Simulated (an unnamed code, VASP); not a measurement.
Two plane-wave programs on Sn5Se2S3

The input INCAR:

```
PREC = Accurate
ENCUT = 520
EDIFF = 1E-6
ISMEAR = 0
SIGMA = 0.2
LREAL = False
LASPH = True
NELM = 100
ALGO = Normal
ISIF = 2
LWAVE = False
LCHARG = False
GGA = PE
NBANDS = 61
```

Contents of KPOINTS:

```
Automatic mesh
0
Gamma
  6 6 6
```

Contents of POSCAR:

```
Sn5Se2S3
1.0
    0.0000000000     -4.2020661621      0.0000000000
    4.2020661621      0.0000000000      0.0000000000
   -2.1010330811      2.1010330811     14.8301464668
Sn Se S
5 2 3
Direct
    0.6971792487      0.6971792487      0.3943584974
    0.3028207513      0.3028207513      0.6056415026
    0.9024140666      0.9024140666      0.8048281332
    0.5000000000      0.5000000000      0.0000000000
    0.0975859334      0.0975859334      0.1951718668
    0.8006662197      0.8006662197      0.6013324395
    0.1993337803      0.1993337803      0.3986675605
    0.4016526348      0.4016526348      0.8033052696
    0.0000000000      0.0000000000      0.0000000000
    0.5983473652      0.5983473652      0.1966947304
```

Input for the unnamed code:

```yaml
crystal:
  lattice:
    - [0.0, -4.2020661621, 0.0]
    - [4.2020661621, 0.0, 0.0]
    - [-2.1010330811, 2.1010330811, 14.8301464668]
  atoms:
    - { symbol: Sn, position: [0.6971792487, 0.6971792487, 0.3943584974] }
    - { symbol: Sn, position: [0.3028207513, 0.3028207513, 0.6056415026] }
    - { symbol: Sn, position: [0.9024140666, 0.9024140666, 0.8048281332] }
    - { symbol: Sn, position: [0.5, 0.5, 0.0] }
    - { symbol: Sn, position: [0.0975859334, 0.0975859334, 0.1951718668] }
    - { symbol: Se, position: [0.8006662197, 0.8006662197, 0.6013324395] }
    - { symbol: Se, position: [0.1993337803, 0.1993337803, 0.3986675605] }
    - { symbol: S, position: [0.4016526348, 0.4016526348, 0.8033052696] }
    - { symbol: S, position: [0.0, 0.0, 0.0] }
    - { symbol: S, position: [0.5983473652, 0.5983473652, 0.1966947304] }
basis:
  ecutwfc: 420
kpoints:
  mp_grid: { grid: [6, 6, 6] }
hamiltonian:
  xc: pbe
scf:
  occupations: { method: gaussian, width: 0.2 }
  lower_state_search: "off"
output:
  forces: true
  stress: true
  eigenvalues: true
```

Alike in both runs: task single point; functional PBE; k mesh 6 × 6 × 6; occupations gaussian, width 0.2 eV; no spin polarisation.

```csv
,VASP,unnamed code
version,VASP 6.6.1,unnamed code
potentials or method,"VASP PAW PBE potentials, release 64 (Sn_d, Se, S)","scalar-relativistic, plane waves, PAW"
plane-wave cutoff (eV),520,420
valence electrons in the cell,100,120
```

VASP gave:

| Item | Value |
| --- | --- |
| gap on the k mesh at the Fermi level (eV) | 0.20 |
| least direct gap on the mesh (eV) | 0.20 |
| pressure (GPa) | -0.2 |
| rms of the force components (eV/Å) | 0.011 |

Task: What did the unnamed code give for the same quantities?

Result: gap on the k mesh at the Fermi level (eV): 0.20; least direct gap on the mesh (eV): 0.20; pressure (GPa): -0.2; rms of the force components (eV/Å): 0.010.

Atom by atom the forces differ by 0.000 eV/Å (rms over components). The functional is the same, so the differences come from potentials, cutoffs and numerics. VASP's potentials hold 100 valence electrons a cell and the unnamed code's 120, so a difference there can come from the potentials and not from the codes.

How long it took:

|  | unnamed code | VASP |
| --- | --- | --- |
| wall time | 6.5 s | not given |
| run on | 4 threads | 1 core |
| processor | AMD EPYC 7R43 (Zen 3) | Intel Xeon 8259CL |
| launch command | `dft run input.yaml --threads 4 --pin off --max-ram 8192MiB --backend cpu --events-out ev --progress --plain --runs-dir out` | `mpirun -np 1 vasp_std > vasp.out` |

Each run was timed once on a host shared with other jobs, which can slow it. A time includes anything else that the run computed. The unnamed code was a development build. These times show the scale of the cost.
